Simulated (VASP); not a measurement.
# CdS (P6_3mc) in VASP: elastic constants with PBEsol

Aim: the elastic constants of CdS with PBEsol.

Program: VASP 6.6.1. These are calculated values, not measurements. Logs are shortened: lines on timing, memory, paths and dates and some standing lists are left out, and cuts for length are marked.

## (1) The cell of the first run

Symmetry: P6_3mc, No. 186, hexagonal system. Conventional cell: a = 3.996 Å, b = 3.996 Å, c = 6.515 Å, α = 90.00°, β = 90.00°, γ = 120.00°. Cd (site symmetry 3m) has 4 S at 2.44 to 2.45 Å within 3.2 Å. S (site symmetry 3m) has 4 Cd at 2.44 to 2.45 Å within 3.2 Å.

## (2) Elastic constants, PBEsol

INCAR

```
PREC = Accurate
ENCUT = 600
EDIFF = 1E-8
ISMEAR = 0
SIGMA = 0.01
LREAL = False
LASPH = True
NELM = 60
ALGO = Normal
ISIF = 3
LWAVE = False
LCHARG = True
GGA = PS
IBRION = 6
NFREE = 2
POTIM = 0.015
NSW = 1
```

KPOINTS

```
regular mesh
0
Gamma
  6 6 4
```

POSCAR

```
CdS
1.0
    3.9958942152      0.0000000000      0.0000000000
   -1.9979471076      3.4605459012      0.0000000000
    0.0000000000      0.0000000000      6.5153907645
Cd S
2 2
Direct
    0.3333333333      0.6666666667     -0.0003732927
    0.6666666667      0.3333333333      0.4996267073
    0.3333333333      0.6666666667      0.3753732927
    0.6666666667      0.3333333333      0.8753732927
```

Potentials or basis: VASP PAW PBE potentials, release 64 (Cd, S).

Launch:

```sh
cat potpaw_PBE.64/Cd/POTCAR potpaw_PBE.64/S/POTCAR > POTCAR
mpirun -np 1 vasp_std > vasp.out
```

OUTCAR:

```text
PREC = Accurate
   ENCUT = 600
   EDIFF = 1E-8
   ISMEAR = 0
   LREAL = False
   LASPH = True
   NELM = 60
   ISIF = 3
   GGA = PS
   IBRION = 6
   NFREE = 2
   POTIM = 0.015
   NSW = 1

 ion  position               nearest neighbor table
   1  0.333  0.667  1.000-   4 2.44   4 2.44   4 2.44   3 2.45
   2  0.667  0.333  0.500-   3 2.44   3 2.44   3 2.44   4 2.45
   3  0.333  0.667  0.375-   2 2.44   2 2.44   2 2.44   1 2.45
   4  0.667  0.333  0.875-   1 2.44   1 2.44   1 2.44   2 2.45

  LATTYP: Found a hexagonal cell.
 ALAT       =     3.9958942152
 C/A-ratio  =     1.6305213336

  Lattice vectors:

 A1 = (   3.9958942152,   0.0000000000,   0.0000000000)
 A2 = (  -1.9979471076,   3.4605459012,   0.0000000000)
 A3 = (   0.0000000000,   0.0000000000,   6.5153907645)

Analysis of symmetry for initial positions (statically):
=====================================================================
 Subroutine PRICEL returns:
 Original cell was already a primitive cell.

 Routine SETGRP: Setting up the symmetry group for a
 hexagonal supercell.

 Subroutine GETGRP returns: Found 12 space group operations
 (whereof  6 operations were pure point group operations)
 out of a pool of 24 trial point group operations.

The static configuration has the point symmetry C_3v.
 The point group associated with its full space group is C_6v.

Analysis of symmetry for dynamics (positions and initial velocities):
=====================================================================
 Subroutine PRICEL returns:
 Original cell was already a primitive cell.

 Routine SETGRP: Setting up the symmetry group for a
 hexagonal supercell.

 Subroutine GETGRP returns: Found 12 space group operations
 (whereof  6 operations were pure point group operations)
 out of a pool of 24 trial point group operations.

The dynamic configuration has the point symmetry C_3v.
 The point group associated with its full space group is C_6v.

 Subroutine INISYM returns: Found 12 space group operations
 (whereof  6 operations are pure point group operations),
 and found     1 'primitive' translations

----------------------------------------------------------------------------------------

                                     Primitive cell

  volume of cell :      90.0947

  direct lattice vectors                    reciprocal lattice vectors
     3.995894215  0.000000000  0.000000000     0.250256875  0.144485874  0.000000000
    -1.997947108  3.460545901  0.000000000     0.000000000  0.288971749  0.000000000
     0.000000000  0.000000000  6.515390765     0.000000000  0.000000000  0.153482736

  length of vectors
     3.995894215  3.995894215  6.515390765     0.288971749  0.288971749  0.153482736

  position of ions in fractional coordinates (direct lattice)
     0.333333333  0.666666667  0.999626707
     0.666666667  0.333333333  0.499626707
     0.333333333  0.666666667  0.375373293
     0.666666667  0.333333333  0.875373293

  ion indices of the primitive-cell ions
   primitive index   ion index
                 1           1
                 2           2
                 3           3
[... 92 lines left out ...]
  Thomas-Fermi vector in A             =   2.341488
   LORBIT       =      0    0 simple, 1 ext, 2 COOP (PROOUT), +10 PAW based schemes
   GGA     = PS    functional components
   LHFCALC =     F    Hartree Fock is set to
   AEXX    =    0.0000 exact exchange contribution
   IVDW    =     0    specifies the selected vdW correction
   LEPSILON=     F    determine dielectric tensor
   LRPA    =     F    only Hartree local field effects (RPA)
 finite differences with symmetry
 non-spin polarized calculation
 Gauss-broadening in eV      SIGMA  =   0.01
  energy-cutoff  :      600.00
  volume of cell :       90.09
 maximum number of plane-waves:      3027
 NGX is ok and might be reduce to    32
   NGX = 15   NGY = 15   NGZ = 27

--------------------------------------- Ionic step        1  -------------------------------------------

 number of electron      36.0000001 magnetization

 Free energy of the ion-electron system (eV)
  ---------------------------------------------------
  ext. energy  EPLUGINS =         0.00000000
  ---------------------------------------------------
  free energy    TOTEN  =       -13.42698603 eV

  energy without entropy =      -13.42698603  energy(sigma->0) =      -13.42698603

------------------------ aborting loop because EDIFF is reached ----------------------------------------

  FORCE on cell =-STRESS in cart. coord.  units (eV):
  Direction    XX          YY          ZZ          XY          YZ          ZX
  --------------------------------------------------------------------------------------
  -------------------------------------------------------------------------------------
  Total        4.2518363      4.2518363      4.2510289      0.0000000      0.0000000      0.0000000
  in kB       75.6115354     75.6115354     75.5971760      0.0000000      0.0000000      0.0000000
  external PRESSURE =      75.6067489 kB  Pullay stress =       0.0000000 kB
[... 95 lines left out ...]
  FREE ENERGIE OF THE ION-ELECTRON SYSTEM (eV)
  ---------------------------------------------------
  free  energy   TOTEN  =       -13.3518194209 eV

  energy  without entropy=      -13.3518194209  energy(sigma->0) =      -13.35181942

[... ionic steps 4 to 18 ...]

--------------------------------------- Ionic step       19  -------------------------------------------

 number of electron      36.0000001 magnetization

------------------------ aborting loop because EDIFF is reached ----------------------------------------
[... 71 lines left out ...]
--------------------------------------- Ionic step       21  -------------------------------------------

 number of electron      36.0000001 magnetization

 Free energy of the ion-electron system (eV)
  ---------------------------------------------------
  ext. energy  EPLUGINS =         0.00000000
  ---------------------------------------------------
  free energy    TOTEN  =       -13.42586619 eV

  energy without entropy =      -13.42586619  energy(sigma->0) =      -13.42586619

 E-fermi :   2.1453     XC(G=0):  -9.8324

 val. band max:        2.1034374831   @ k =   0.0000   0.0000   0.0000
 cond. band min:       3.3945211539   @ k =   0.0000   0.0000   0.0000
 fundamental gap:      1.2910836708
 Fermi energy:         2.1453485842

 k-point     1 :       0.0000    0.0000    0.0000
  band No.  band energies     occupation
      1     -10.9439      2.00000
      2     -10.3966      2.00000
      3      -6.0440      2.00000
      4      -6.0172      2.00000
      5      -6.0172      2.00000
      6      -5.9041      2.00000
[... 620 lines left out ...]
  FREE ENERGIE OF THE ION-ELECTRON SYSTEM (eV)
  ---------------------------------------------------
  free  energy   TOTEN  =       -13.4258661917 eV

  energy  without entropy=      -13.4258661917  energy(sigma->0) =      -13.42586619

 INTERNAL STRAIN TENSORS FROM STRAINED CELLS
 ============================================

 INTERNAL STRAIN TENSOR FOR ION    1 for displacements in x,y,z  (eV/Angst):
          X           Y           Z          XY          YZ          ZX
  --------------------------------------------------------------------------------
  x     0.00000    -0.00000     0.00000    -9.02107     0.00000    -6.39914
  y    -9.05463     9.07170     0.00000     0.00003    -6.39950    -0.00003
  z    -6.40607    -6.41051    12.43247     0.00024    -0.00855    -0.00002

 INTERNAL STRAIN TENSORS FROM DISPLACED ATOMS
 ============================================

 INTERNAL STRAIN TENSOR FOR ION    1 for displacements in x,y,z  (eV/Angst):
          X           Y           Z          XY          YZ          ZX
  --------------------------------------------------------------------------------
  x     0.00000     0.00000     0.00000    -9.02054     0.00000    -6.41582
  y    -9.02054     9.02054     0.00000     0.00000    -6.41582     0.00000
  z    -6.38558    -6.38558    12.38162    -0.00000     0.00000     0.00000

 INTERNAL STRAIN TENSOR FOR ION    4 for displacements in x,y,z  (eV/Angst):
          X           Y           Z          XY          YZ          ZX
  --------------------------------------------------------------------------------
  x     0.00000     0.00000     0.00000    10.32024     0.00000     6.40162
  y    10.32024   -10.32024    -0.00000     0.00000     6.40162     0.00000
  z     6.38569     6.38569   -12.37234     0.00000     0.00000     0.00000

 Eigenvectors and eigenvalues of the dynamical matrix
 ----------------------------------------------------

   1 f  =   10.235889 THz    64.313989 2PiTHz  341.432515 cm-1    42.332218 meV
             X         Y         Z           dx          dy          dz
     -0.000000  2.307031  6.512959    -0.000000    0.000000    0.159111
      1.997947  1.153515  3.255263     0.000000   -0.000000   -0.159111
     -0.000000  2.307031  2.445704    -0.000000    0.000000   -0.688973
      1.997947  1.153515  5.703399     0.000000   -0.000000    0.688973
[... 71 lines left out ...]
  12 f/i=    0.003890 THz     0.024445 2PiTHz    0.129773 cm-1     0.016090 meV
             X         Y         Z           dx          dy          dz
     -0.000000  2.307031  6.512959     0.547484    0.298491   -0.000000
      1.997947  1.153515  3.255263     0.547484    0.298491   -0.000000
     -0.000000  2.307031  2.445704     0.292733    0.159599   -0.000000
      1.997947  1.153515  5.703399     0.292733    0.159599   -0.000000

--------------------------------------------------------------------------------------------------------

 ELASTIC MODULI CONTR FROM IONIC RELAXATION (kBar)
 Direction    XX          YY          ZZ          XY          YZ          ZX
 --------------------------------------------------------------------------------
 XX        -674.3364    257.8372    403.6406      0.0000      0.0000     -0.0000
 YY         257.8372   -674.3364    403.6406     -0.0000      0.0000      0.0000
 ZZ         403.6406    403.6406   -782.3580     -0.0000     -0.0000     -0.0000
 XY           0.0000     -0.0000     -0.0000   -466.0868     -0.0000      0.0000
 YZ           0.0000     -0.0000     -0.0000     -0.0000   -201.2745     -0.0000
 ZX          -0.0000      0.0000     -0.0000      0.0000     -0.0000   -201.2744
 --------------------------------------------------------------------------------

 TOTAL ELASTIC MODULI (kBar)
 Direction    XX          YY          ZZ          XY          YZ          ZX
 --------------------------------------------------------------------------------
 XX         994.1356    836.0216    753.2716      0.0000      0.0000     -0.0000
 YY         836.0216    994.1356    753.2716     -0.0000      0.0000      0.0000
 ZZ         753.2716    753.2716   1133.9942     -0.0000     -0.0000     -0.0000
 XY           0.0000     -0.0000     -0.0000     79.0570     -0.0000      0.0000
 YZ           0.0000     -0.0000     -0.0000     -0.0000     93.1556     -0.0000
 ZX          -0.0000      0.0000     -0.0000      0.0000     -0.0000     93.1556
 --------------------------------------------------------------------------------
```

Wall time 42 min (1 thread of Intel Xeon 8259CL, shared host); peak memory 0.44 GiB.

What came out:

* Voigt bulk modulus: 94 GPa
* Highest phonon frequency at Γ, LO-TO splitting left out: 341 cm⁻¹

Phonon frequencies in cm⁻¹ (negative: imaginary):
```
              q point                              frequencies
(0.000, 0.000, 0.000)  0 0 0 22 22 144 276 281 281 297 297 341
```

Elastic tensor in Voigt notation (GPa, in the Cartesian axes of the cell as first typed):
```
107  91  83   0   0   0
 91 107  83   0   0   0
 83  83 121   0   0   0
  0   0   0   9   0   0
  0   0   0   0   9   0
  0   0   0   0   0   8
```

Clamped-ion elastic tensor (GPa):
```
174  65  43   0   0   0
 65 174  43   0   0   0
 43  43 199   0   0   0
  0   0   0  29   0   0
  0   0   0   0  29   0
  0   0   0   0   0  55
```

On the elastic constants: the cell is under a pressure of 7.6 GPa, the mean of the first three numbers on the first "in kB" line of OUTCAR. VASP's IBRION = 6 tables leave the pressure out of the nine constants of the upper-left block (C11, C12, …, C33). This is a convention, and it matters only for a stressed cell: the moduli and the test of stability need the slopes of stress against strain, which include it. So 7.6 GPa was added to those nine, and the others, such as C44, are unchanged. That makes C11 107 GPa in place of 99, and the Voigt bulk modulus 94 GPa in place of 87. The table in the OUTCAR excerpt is as VASP printed it.

Caveat: the cell is under stress, which shifts elastic constants; the PAW data sets were made with another functional, which shifts forces and pressure a little.
